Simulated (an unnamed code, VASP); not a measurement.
# WSe2 in VASP and in the unnamed code

```
W Se
1.0
     3.31794    0.00000    0.00000
    -1.65897    2.87342    0.00000
     0.00000    0.00000   16.65814
W Se
1 2
Direct
  0.00448 0.00897 0.00000
  0.32811 0.65623 0.09979
  0.32811 0.65623 0.90021
```

Change from the starting cell: mode 6 (246.2 1/cm) frozen in, largest displacement -0.030 Å.

Alike in both runs: task single point; functional r2SCAN; k mesh 12 × 12 × 2; occupations gaussian, width 0.05 eV; no spin polarisation.

|  | VASP | unnamed code |
| --- | --- | --- |
| version | VASP 6.6.1 | unnamed code |
| potentials or method | VASP PAW PBE potentials, release 64 (W_sv, Se) | scalar-relativistic, plane waves, PAW |
| plane-wave cutoff (eV) | 520 | 500 |
| valence electrons in the cell | 26 | 46 |

VASP gave:

```
gap on the k mesh at the Fermi level (eV) : 1.63
least direct gap on the mesh (eV)         : 1.63
rms of the force components (eV/Å)        : 0.437
```

Task: What did the unnamed code give for the same quantities?

Result: gap on the k mesh at the Fermi level (eV): 1.63; least direct gap on the mesh (eV): 1.63; rms of the force components (eV/Å): 0.436.

VASP's potentials were made for PBE, not for r2SCAN. Atom by atom the forces differ by 0.021 eV/Å (rms over components). VASP's potentials hold 26 valence electrons a cell and the unnamed code's 46, so a difference there can come from the potentials and not from the codes.

Spin-orbit coupling is off throughout.

Cost of the runs:

|  | VASP | unnamed code |
| --- | --- | --- |
| wall time | not given | 34 s |
| run on | 1 core | 2 threads |
| processor | AMD EPYC 7R13 | Intel Xeon Platinum 8259CL (Skylake/Cascade Lake) |
| launch command | `mpirun -np 1 vasp_std > vasp.out` | `dft run input.yaml --threads 2 --pin off --max-ram 5120MiB --backend cpu --events-out ev --progress --plain --runs-dir out` |

Each run was timed once on a host shared with other jobs, which can slow it. A time includes anything else that the run computed. The unnamed code was a development build. These times show the scale of the cost.
